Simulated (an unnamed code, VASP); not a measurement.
**Be in VASP and in the unnamed code**

```
CELL_PARAMETERS angstrom
-1.25398 1.25398 1.25398
1.25398 -1.25398 1.25398
1.25398 1.25398 -1.25398
ATOMIC_POSITIONS crystal
Be 0.00000 0.00000 0.00000
```

Alike in both runs: task single point; functional PBE; k mesh 22 × 22 × 22; occupations gaussian, width 0.05 eV; no spin polarisation.

|  | VASP | unnamed code |
| --- | --- | --- |
| version | VASP 6.6.1 | unnamed code |
| potentials or method | VASP PAW PBE potentials, release 64 (Be) | scalar-relativistic, plane waves, PAW |
| plane-wave cutoff (eV) | 600 | 420 |
| valence electrons in the cell | 2 | 2 |

The unnamed code gave:

| Property | Result |
| --- | --- |
| gap on the k mesh at the Fermi level (eV) | none |
| pressure (GPa) | -1.1 |

Q: Which values does VASP return?

A: gap on the k mesh at the Fermi level (eV): none; pressure (GPa): -0.9.

A gap of «none» marks a metal or a gap that the smearing closes.
